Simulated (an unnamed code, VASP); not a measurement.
**MoS2: VASP beside the unnamed code**

Contents of INCAR:

```
PREC = Accurate
ENCUT = 520
EDIFF = 1E-6
ISMEAR = 0
SIGMA = 0.02
LREAL = False
LASPH = True
NELM = 80
ALGO = Normal
ISIF = 2
LWAVE = False
LCHARG = False
GGA = PE
IVDW = 12
NBANDS = 20
```

Contents of KPOINTS:

```
regular mesh
0
Gamma
  12 12 6
```

The input POSCAR:

```
MoS2
1.0
    2.9476106781      0.0000000000      0.0000000000
   -1.4738053390      2.5527057277      0.0000000000
    0.0000000000      0.0000000000      5.8975018044
Mo S
1 2
Direct
    0.0000000000      0.0000000000      0.0000000000
    0.3333333333      0.6666666667      0.2684925038
    0.3333333333      0.6666666667      0.7315074962
```

Input for the unnamed code:

```yaml
crystal:
  lattice:
    - [2.9476106781, 0.0, 0.0]
    - [-1.473805339, 2.5527057277, 0.0]
    - [0.0, 0.0, 5.8975018044]
  atoms:
    - { symbol: Mo, position: [0.0, 0.0, 0.0] }
    - { symbol: S, position: [0.3333333333, 0.6666666667, 0.2684925038] }
    - { symbol: S, position: [0.3333333333, 0.6666666667, 0.7315074962] }
basis:
  ecutwfc: 420
kpoints:
  mp_grid: { grid: [12, 12, 6] }
  band_path: { path: [VBM, CBM], npoints: 2 }
hamiltonian:
  xc: pbe
  dispersion: d3bj
scf:
  occupations: { method: gaussian, width: 0.02 }
output:
  forces: true
  stress: true
  eigenvalues: true
checkpoint:
  read: start.run
  write: ck
  compress: false
  write_wavefunctions: false
  write_every: 100000
```

Alike in both runs: task single point; functional PBE; dispersion D3(BJ); k mesh 12 × 12 × 6; occupations gaussian, width 0.02 eV; no spin polarisation.

|  | VASP | unnamed code |
| --- | --- | --- |
| version | VASP 6.6.1 | unnamed code |
| potentials or method | VASP PAW PBE potentials, release 64 (Mo_sv, S) | scalar-relativistic, plane waves, PAW |
| plane-wave cutoff (eV) | 520 | 420 |
| valence electrons in the cell | 26 | 26 |

The unnamed code gave:

| Quantity | Value |
| --- | --- |
| gap on the k mesh at the Fermi level (eV) | 0.30 |
| least direct gap on the mesh (eV) | 1.01 |
| rms of the force components (eV/Å) | 0.002 |

**Question.** What did VASP give for the same quantities?

**Answer.** gap on the k mesh at the Fermi level (eV): 0.32; least direct gap on the mesh (eV): 1.04; rms of the force components (eV/Å): 0.015.

Atom by atom the forces differ by 0.014 eV/Å (rms over components).

How long it took:

- unnamed code: 8.4 s of wall time on 1 thread of an Arm Neoverse V2, started by `dft run input.yaml --threads 1 --pin off --max-ram 2560MiB --backend cpu --events-out ev --progress --plain --runs-dir out`.

Each time is that of a single run on a host shared with other jobs, which can slow it. A run may also have computed things that aren't shown. The unnamed code was a development build. These times show the scale of the cost.
